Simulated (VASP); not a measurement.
# Al32SbN31 (a cell with a defect) in VASP: a series of runs, part 2 of 2

VASP 6.6.1. The steps go on from the part before.

**3. Single point, PBEsol, collinear spin**

Input file INCAR:

```
PREC     = Accurate       # precision mode
ENCUT    = 520            # plane-wave cutoff, eV
EDIFF    = 1E-6           # SCF threshold, eV
ISMEAR   = -1             # smearing method
SIGMA    = 0.05           # smearing width, eV
LREAL    = Auto         
LASPH    = T              # aspherical terms in the spheres
NELM     = 150            # most SCF steps
ALGO     = Normal         # electronic algorithm
ISIF     = 2              # what is computed and relaxed
LWAVE    = F              # write WAVECAR
LCHARG   = T              # write CHGCAR
ISPIN    = 2              # spin polarisation
MAGMOM   = 0 0 0 0 0 0 0 0.2 0 0 0 0 0 0 0 0.2 0 0 0 0 0 0 0 0.2 0 0 0 0 0 0 0 0.2 0 0 0 0 0 0 0 0 0 0 0 0 0 0 0 0 0 0 0 0 0 0 0 0 0 0 0 0 0 0 0 0.2 # initial moments
LORBIT   = 11             # projections on sites
GGA      = PS             # functional
LELF     = T              # ELF
LVHAR    = T            
NELECT   = 255.0        
NBANDS   = 170            # bands
```

Input file KPOINTS:

```
regular mesh
0
Gamma
  1 1 1
```

Input file POSCAR:

```
Al32SbN31
1.0
    8.7554440000      0.0000000000      0.0000000000
    0.0000000000      8.7554440000      0.0000000000
    0.0000000000      0.0000000000      8.7554440000
Al N Sb
32 31 1
Direct
    0.9996420000      0.0004280000      0.0011350000
    0.0051310000      0.0055900000      0.4988070000
    0.0053170000      0.4982150000      0.0060830000
    0.0021970000      0.4986370000      0.4998270000
    0.4976280000      0.0057760000      0.0060780000
    0.4984390000      0.0016490000      0.5008180000
    0.4996460000      0.5008420000      0.0007310000
    0.4667910000      0.4668190000      0.4667900000
    0.2487590000      0.2493690000      0.0005440000
    0.2433820000      0.2433520000      0.4979320000
    0.2443470000      0.7520880000      0.0059340000
    0.2488320000      0.7500310000      0.4997950000
    0.7515670000      0.2454330000      0.0048240000
    0.7495030000      0.2490170000      0.4994600000
    0.7493250000      0.7501750000      0.0007270000
    0.7844910000      0.7810730000      0.4720170000
    0.2484050000      0.0001440000      0.2496050000
    0.2433690000      0.0066450000      0.7520230000
    0.2438670000      0.4978050000      0.2434480000
    0.2486680000      0.4996880000      0.7496580000
    0.7511600000      0.0042920000      0.2453410000
    0.7492650000      0.0016670000      0.7511380000
    0.7486640000      0.4988570000      0.2487680000
    0.7873400000      0.4701720000      0.7780220000
    0.9996540000      0.2487510000      0.2493290000
    0.0058800000      0.2435730000      0.7517350000
    0.0044850000      0.7513770000      0.2446800000
    0.0021050000      0.7502470000      0.7511960000
    0.4975150000      0.2440060000      0.2436610000
    0.4990900000      0.2489760000      0.7490560000
    0.4986160000      0.7486400000      0.2488480000
    0.4680270000      0.7854420000      0.7799500000
    0.1245360000      0.1249340000      0.1252300000
    0.1242250000      0.1246670000      0.6251330000
    0.1243830000      0.6252650000      0.1252810000
    0.1248830000      0.6251780000      0.6251090000
    0.6251410000      0.1249020000      0.1251540000
    0.6249270000      0.1251770000      0.6250980000
    0.6249010000      0.6251310000      0.1250980000
    0.3740940000      0.3741250000      0.1239000000
    0.3643920000      0.3647430000      0.6247980000
    0.3739280000      0.8763260000      0.1260840000
    0.3635620000      0.8867450000      0.6246940000
    0.8757330000      0.3741360000      0.1254490000
    0.8863040000      0.3642160000      0.6238040000
    0.8751770000      0.8756470000      0.1254840000
    0.8839460000      0.8840680000      0.6272340000
    0.3736760000      0.1245640000      0.3734530000
    0.3740020000      0.1258280000      0.8765430000
    0.3645200000      0.6245600000      0.3648240000
    0.3665290000      0.6259320000      0.8833760000
    0.8753870000      0.1243070000      0.3742500000
    0.8758050000      0.1252580000      0.8765670000
    0.8821290000      0.6239780000      0.3680920000
    0.8850840000      0.6258650000      0.8849370000
    0.1248550000      0.3733910000      0.3730930000
    0.1247610000      0.3742220000      0.8763480000
    0.1239120000      0.8757610000      0.3743160000
    0.1249170000      0.8767910000      0.8770540000
    0.6242500000      0.3646420000      0.3646450000
    0.6257820000      0.3697860000      0.8804390000
    0.6246480000      0.8799290000      0.3703830000
    0.6246430000      0.8855410000      0.8853440000
    0.6187300000      0.6215970000      0.6270600000
```

Potentials or basis: VASP PAW PBE potentials, release 64 (Al, N, Sb).

Launch:

```sh
> cat potpaw_PBE.64/Al/POTCAR potpaw_PBE.64/N/POTCAR potpaw_PBE.64/Sb/POTCAR > POTCAR
> mpirun -np 1 vasp_gam > vasp.out
```

OUTCAR:

```text
PREC = Accurate
   ENCUT = 520
   EDIFF = 1E-6
   ISMEAR = -1
   LREAL = Auto
   LASPH = T
   NELM = 150
   ISIF = 2
   ISPIN = 2
   LORBIT = 11
   GGA = PS
   NELECT = 255.0

 ion  position               nearest neighbor table
   1  1.000  0.000  0.001-  59 1.89  53 1.89  33 1.89  46 1.89  26 3.05  27 3.05  21 3.05  18 3.05
                            11 3.05  13 3.05  25 3.07  17 3.08   9 3.08  28 3.10  22 3.10  15 3.10
   2  0.005  0.006  0.499-  34 1.84  47 1.88  52 1.89  58 1.89  16 2.77  10 2.95  26 3.04  18 3.04
                            17 3.05  25 3.05  14 3.09  12 3.09  21 3.14  28 3.14  22 3.15  27 3.15
[... 711 lines left out ...]
      0.01924      4.36579      4.37621         0.037564      0.047960     -0.024815
      4.35695      0.05057      0.05322         0.030701      0.062391      0.073347
      4.36405      0.01444      4.38488         0.071838      0.033845     -0.040853
[... 56 lines left out ...]
      5.46903      7.75330      7.75158        -0.035978     -0.044331     -0.086734
      5.41726      5.44236      5.49019         0.114565      0.062595     -0.052778
 -----------------------------------------------------------------------------------
    total drift:                               -0.027570     -0.013238     -0.003597

  FREE ENERGIE OF THE ION-ELECTRON SYSTEM (eV)
  ---------------------------------------------------
  free  energy   TOTEN  =      -492.9824018546 eV

  energy  without entropy=     -492.9330168401  energy(sigma->0) =     -492.95770935

 total charge

# of ion       s       p       d       tot
------------------------------------------
    1        0.368   0.452   0.000   0.820
    2        0.373   0.465   0.000   0.838
    3        0.373   0.466   0.000   0.839
    4        0.364   0.438   0.000   0.801
    5        0.373   0.467   0.000   0.840
    6        0.364   0.437   0.000   0.800
[... 56 lines left out ...]
   63        1.217   2.633   0.000   3.851
   64        1.151   1.713   0.036   2.900
--------------------------------------------------
tot         50.727  97.827   0.036 148.590

 magnetization (x)

# of ion       s       p       d       tot
------------------------------------------
    1       -0.000   0.000   0.000   0.000
    2        0.000   0.001   0.000   0.001
    3       -0.000   0.000   0.000   0.000
    4       -0.000  -0.000   0.000  -0.000
    5       -0.000   0.000   0.000   0.000
    6       -0.000  -0.000   0.000  -0.001
[... 56 lines left out ...]
   63        0.000   0.006   0.000   0.006
   64        0.003   0.232   0.003   0.238
--------------------------------------------------
tot          0.016   0.586   0.003   0.605
```

OSZICAR:

```text
N       E                     dE             d eps       ncg     rms          rms(c)
DAV:   1     0.175302316097E+04    0.17530E+04   -0.13439E+05   680   0.143E+03
DAV:   2    -0.381448802892E+03   -0.21345E+04   -0.20271E+04   884   0.312E+02
DAV:   3    -0.559496964809E+03   -0.17805E+03   -0.17597E+03   816   0.960E+01
DAV:   4    -0.563317877614E+03   -0.38209E+01   -0.38037E+01   792   0.156E+01
DAV:   5    -0.563401673004E+03   -0.83795E-01   -0.83703E-01   824   0.234E+00    0.468E+01
DAV:   6    -0.494000078035E+03    0.69402E+02   -0.27970E+02   808   0.338E+01    0.181E+01
DAV:   7    -0.493596821876E+03    0.40326E+00   -0.10303E+01   800   0.683E+00    0.113E+01
DAV:   8    -0.493035757486E+03    0.56106E+00   -0.76628E-01   784   0.254E+00    0.278E+00
DAV:   9    -0.492980320563E+03    0.55437E-01   -0.11037E-01   816   0.864E-01    0.112E+00
DAV:  10    -0.492981110889E+03   -0.79033E-03   -0.15061E-02   800   0.304E-01    0.698E-01
DAV:  11    -0.492982270769E+03   -0.11599E-02   -0.34455E-03   832   0.165E-01    0.234E-01
DAV:  12    -0.492982359012E+03   -0.88243E-04   -0.98773E-04   880   0.113E-01    0.703E-02
DAV:  13    -0.492982401826E+03   -0.42814E-04   -0.38598E-04   784   0.510E-02    0.354E-02
DAV:  14    -0.492982400844E+03    0.98168E-06   -0.38858E-05   832   0.201E-02    0.222E-02
DAV:  15    -0.492982402604E+03   -0.17599E-05   -0.16445E-05   800   0.104E-02    0.138E-02
DAV:  16    -0.492982401855E+03    0.74904E-06   -0.30411E-06   568   0.555E-03
   1 F= -.49298240E+03 E0= -.49295771E+03  d E =-.493850E-01  mag=     0.9702
```

stdout:

```text
POSCAR found type information on POSCAR AlN Sb
 POSCAR found :  3 types and      64 ions
 scaLAPACK will be used
 -----------------------------------------------------------------------------
|                                                                             |
|                                                                             |
|     You enforced a specific xc type in the INCAR file but a different       |
|     I HOPE YOU KNOW WHAT YOU ARE DOING!                                     |
|                                                                             |
 -----------------------------------------------------------------------------

 LDA part: xc-table for (Slater+PW92), standard interpolation
 POSCAR, INCAR and KPOINTS ok, starting setup
 FFT: planning ... GRIDC
 FFT: planning ... GRID_SOFT
 FFT: planning ... GRID
 WAVECAR not read
 entering main loop
 the old and the new charge density differ
 old charge density:   256.00000 new  255.00000
    0.468E+01
```

Wall time 9 min (1 thread of Intel Xeon Platinum 8259CL at 2.50GHz (Skylake/Cascade Lake), shared host); peak memory 0.98 GiB.

Results:

- Free energy: -492.9824 eV
- Largest force: 0.183 eV/Å
- Net moment: 0.97 μB per cell
- Site moments: Al +0.00, -0.00, +0.02, +0.01 (each value once); N +0.00, +0.01, +0.02, -0.00, +0.03, +0.04, +0.06 (each value once); Sb +0.24 μB
- Valence electrons inside the program's atomic spheres: Al 0.82, 0.84, 0.80, 0.87, 0.83, 0.86 (each value once); N 3.85, 3.91, 3.90, 3.84, 3.89, 3.83, 3.82 (each value once); Sb 2.90

Forces on the atoms (eV/Å):
```
Al   0.038  0.036  0.037
Al   0.019  0.024 -0.004
Al   0.042  0.021  0.062
Al   0.038  0.048 -0.025
Al   0.031  0.062  0.073
Al   0.072  0.034 -0.041
Al   0.044  0.005  0.015
Al   0.007  0.014  0.013
Al   0.016  0.009  0.044
Al  -0.001 -0.003 -0.016
Al   0.017  0.006  0.032
Al  -0.041  0.024  0.015
Al  -0.034  0.021  0.025
Al   0.026 -0.047  0.015
Al   0.021  0.015  0.080
Al  -0.159 -0.087  0.020
Al   0.015  0.038 -0.001
Al   0.003  0.029  0.076
Al  -0.013  0.020 -0.024
Al  -0.009  0.049  0.057
Al  -0.047  0.006  0.021
Al   0.032  0.070  0.023
Al   0.050  0.058 -0.019
Al  -0.139 -0.016  0.097
Al   0.035  0.013  0.002
Al   0.021  0.002  0.065
Al   0.009 -0.015  0.012
Al   0.060  0.033  0.032
Al   0.030 -0.024 -0.033
Al   0.068  0.006  0.075
Al   0.074  0.065  0.000
Al  -0.023 -0.053  0.092
N   -0.027 -0.025 -0.020
N   -0.017 -0.010 -0.025
N   -0.026 -0.027 -0.012
N   -0.007 -0.023 -0.022
N   -0.028 -0.024 -0.013
N   -0.025 -0.013 -0.021
N   -0.024 -0.022 -0.018
N   -0.023 -0.018 -0.007
N   -0.023 -0.024 -0.038
N   -0.019 -0.038 -0.024
N    0.023 -0.056 -0.021
N   -0.034 -0.014 -0.017
N   -0.029  0.026 -0.036
N   -0.016 -0.025 -0.025
N    0.013 -0.007 -0.011
N   -0.028 -0.010 -0.005
N   -0.023 -0.032 -0.047
N   -0.005 -0.033 -0.004
N   -0.039  0.032 -0.027
N   -0.028 -0.007 -0.005
N   -0.011 -0.011 -0.034
N    0.054 -0.014 -0.041
N   -0.010 -0.025 -0.075
N   -0.009 -0.028 -0.009
N   -0.029 -0.021 -0.044
N   -0.013 -0.028 -0.009
N   -0.003 -0.013 -0.029
N   -0.030  0.016  0.016
N    0.043 -0.079  0.020
N    0.010  0.072 -0.077
N   -0.036 -0.044 -0.087
Sb   0.115  0.063 -0.053
```

Caveat: the k points lie up to 0.72 Å⁻¹ apart; the cell carries a net charge on a neutralising background, which shifts energy and pressure; the cell is charged against a uniform background, so pressure and absolute levels hang on convention; the PAW data sets were made with another functional, which shifts forces and pressure a little; spin-orbit coupling is left out, which moves the levels of the heavy elements.

**4. Single point, PBEsol, collinear spin**

Input file INCAR:

```
SYSTEM = Al32SbN31
  PREC = Accurate
  ENCUT = 520
  EDIFF = 1E-6
  ISMEAR = -1
  SIGMA = 0.05
  LREAL = Auto
  LASPH = .TRUE.
  NELM = 150
  ALGO = Normal
  ISIF = 2
  LWAVE = .FALSE.
  LCHARG = .FALSE.
  ISPIN = 2
  MAGMOM = 0 0 0 0 0 0 0 0.2 0 0 0 0 0 0 0 0.2 0 0 0 0 0 0 0 0.2 0 0 0 0 0 0 0 0.2 0 0 0 0 0 0 0 0 0 0 0 0 0 0 0 0 0 0 0 0 0 0 0 0 0 0 0 0 0 0 0 0.2
  LORBIT = 11
  GGA = PS
  NELECT = 257.0
  NBANDS = 170
```

Input file KPOINTS:

```
Automatic mesh
0
G
  1 1 1
  0 0 0
```

Input file POSCAR:

```
Al32SbN31
1.0
    8.7554440000      0.0000000000      0.0000000000
    0.0000000000      8.7554440000      0.0000000000
    0.0000000000      0.0000000000      8.7554440000
Al N Sb
32 31 1
Direct
    0.9992950000      0.9995920000      0.9997620000
    0.0044310000      0.0048110000      0.4974720000
    0.0045920000      0.4973700000      0.0050580000
    0.9993180000      0.4993310000      0.4994860000
    0.4970390000      0.0049040000      0.0050170000
    0.4989990000      0.9996640000      0.4994650000
    0.4990170000      0.4993420000      0.9997610000
    0.4688990000      0.4692680000      0.4694040000
    0.2498010000      0.2501080000      0.9997340000
    0.2446940000      0.2450540000      0.4975680000
    0.2444630000      0.7521130000      0.0049620000
    0.2499400000      0.7505960000      0.4993300000
    0.7518060000      0.2447700000      0.0050080000
    0.7502410000      0.2502880000      0.4993290000
    0.7501950000      0.7505360000      0.9992730000
    0.7801220000      0.7804480000      0.4691190000
    0.2497900000      0.9995810000      0.2502730000
    0.2444810000      0.0048160000      0.7521790000
    0.2447290000      0.4974890000      0.2452130000
    0.2499030000      0.4991770000      0.7507420000
    0.7517620000      0.0047430000      0.2450720000
    0.7502120000      0.9992160000      0.7506860000
    0.7502470000      0.4991630000      0.2503470000
    0.7803900000      0.4687190000      0.7808600000
    0.9992690000      0.2501180000      0.2502650000
    0.0045220000      0.2448150000      0.7522430000
    0.0043870000      0.7521540000      0.2450390000
    0.9988430000      0.7505250000      0.7506810000
    0.4970970000      0.2450990000      0.2451780000
    0.4988680000      0.2502500000      0.7507390000
    0.4988400000      0.7505950000      0.2503550000
    0.4684800000      0.7806630000      0.7807430000
    0.1247320000      0.1250390000      0.1252230000
    0.1246380000      0.1249890000      0.6250830000
    0.1246700000      0.6250200000      0.1252230000
    0.1247310000      0.6251550000      0.6252540000
    0.6246430000      0.1250040000      0.1252310000
    0.6248190000      0.1250810000      0.6252520000
    0.6248180000      0.6251530000      0.1251580000
    0.3735480000      0.3739140000      0.1244260000
    0.3643450000      0.3646980000      0.6256450000
    0.3733510000      0.8762050000      0.1258530000
    0.3643340000      0.8856100000      0.6248250000
    0.8758900000      0.3736630000      0.1258770000
    0.8852700000      0.3646690000      0.6248940000
    0.8758270000      0.8761880000      0.1244070000
    0.8849030000      0.8852510000      0.6252400000
    0.3735870000      0.1243240000      0.3740550000
    0.3733310000      0.1257390000      0.8763220000
    0.3643790000      0.6255030000      0.3648120000
    0.3643460000      0.6247050000      0.8857130000
    0.8758420000      0.1258120000      0.3738170000
    0.8758780000      0.1242780000      0.8763370000
    0.8851640000      0.6246520000      0.3648840000
    0.8850300000      0.6250410000      0.8854780000
    0.1239920000      0.3739060000      0.3740300000
    0.1254170000      0.3736690000      0.8763540000
    0.1254040000      0.8761980000      0.3738190000
    0.1239580000      0.8761840000      0.8763120000
    0.6251470000      0.3647650000      0.3648400000
    0.6243950000      0.3646100000      0.8857600000
    0.6243290000      0.8855240000      0.3648490000
    0.6247510000      0.8853290000      0.8854130000
    0.6247260000      0.6247890000      0.6254870000
```

Launch:

```sh
> cat potpaw_PBE.64/Al/POTCAR potpaw_PBE.64/N/POTCAR potpaw_PBE.64/Sb/POTCAR > POTCAR
> mpirun -np 1 vasp_gam > vasp.out
```

Run time: 9.5 min. Hardware: 1 thread of Intel Xeon Platinum 8259CL at 2.50GHz (Skylake/Cascade Lake), shared host; peak memory 0.98 GiB.

The run converged. Its results:

| Quantity | Value |
| --- | --- |
| Free energy | -476.4863 eV |
| Largest force | 0.082 eV/Å |
| Net moment | 0.95 μB per cell |
| Valence electrons inside the program's atomic spheres | Al 0.83, 0.84, 0.81, 0.87 (each value once); N 3.84, 3.90, 3.85, 3.86 (each value once); Sb 3.02 |

Forces in eV/Å, atoms in the order of the input:
```
Al   0.009  0.011  0.009
Al   0.033  0.033  0.038
Al   0.025  0.035  0.027
Al   0.010 -0.018 -0.014
Al   0.036  0.024  0.026
Al  -0.014  0.011 -0.014
Al  -0.013 -0.017  0.009
Al   0.003  0.003  0.004
Al   0.034  0.035  0.017
Al  -0.002 -0.004  0.054
Al   0.009  0.027  0.039
Al   0.014  0.055 -0.004
Al   0.027  0.006  0.037
Al   0.056  0.018  0.002
Al   0.041  0.037  0.049
Al   0.017  0.021  0.030
Al   0.040  0.020  0.034
Al   0.004  0.042  0.038
Al  -0.006  0.045 -0.007
Al   0.016  0.000  0.054
Al   0.031  0.046 -0.004
Al   0.039  0.047  0.039
Al   0.057  0.001  0.015
Al   0.021  0.029  0.027
Al   0.021  0.036  0.034
Al   0.040  0.005  0.031
Al   0.043  0.020  0.005
Al   0.049  0.038  0.041
Al   0.052 -0.005  0.001
Al  -0.004  0.016  0.055
Al  -0.002  0.055  0.014
Al   0.032  0.013  0.019
N   -0.020 -0.019 -0.022
N   -0.018 -0.021 -0.050
N   -0.021 -0.044 -0.016
N   -0.014 -0.020 -0.017
N   -0.044 -0.023 -0.017
N   -0.021 -0.016 -0.017
N   -0.021 -0.020 -0.012
N   -0.022 -0.021  0.015
N   -0.008 -0.007 -0.081
N   -0.002 -0.025 -0.050
N    0.001 -0.059 -0.003
N   -0.026  0.001 -0.051
N   -0.052 -0.006 -0.009
N   -0.030 -0.028  0.005
N   -0.024 -0.021 -0.042
N   -0.026  0.013 -0.027
N    0.000 -0.054 -0.027
N    0.001 -0.076  0.003
N   -0.013  0.003 -0.053
N   -0.027 -0.061  0.001
N   -0.028  0.002 -0.029
N   -0.052  0.005 -0.012
N   -0.024 -0.036 -0.025
N    0.010 -0.021 -0.022
N   -0.053  0.000 -0.026
N   -0.054 -0.026  0.002
N    0.001 -0.028 -0.030
N   -0.080 -0.008 -0.008
N   -0.001 -0.007 -0.051
N    0.001 -0.061  0.002
N   -0.042 -0.019 -0.022
Sb  -0.011  0.018 -0.017
```

Levels at points of the mesh, in eV from the Fermi level:
Spin up:
```tsv
k point	band 127	band 128	band 129	band 130	band 131	band 132
(0.00, 0.00, 0.00)	-0.94	-0.93	-0.19	0.63	0.63	1.63
```
Spin down:
```tsv
k point	band 126	band 127	band 128	band 129	band 130	band 131
(0.00, 0.00, 0.00)	-0.94	-0.93	-0.92	0.19	0.64	0.64
```

Caveat: the k points lie up to 0.72 Å⁻¹ apart; the cell carries a net charge on a neutralising background, which shifts energy and pressure; the cell is charged against a uniform background, so pressure and absolute levels hang on convention; the PAW data sets were made with another functional, which shifts forces and pressure a little; spin-orbit coupling is left out, which moves the levels of the heavy elements.
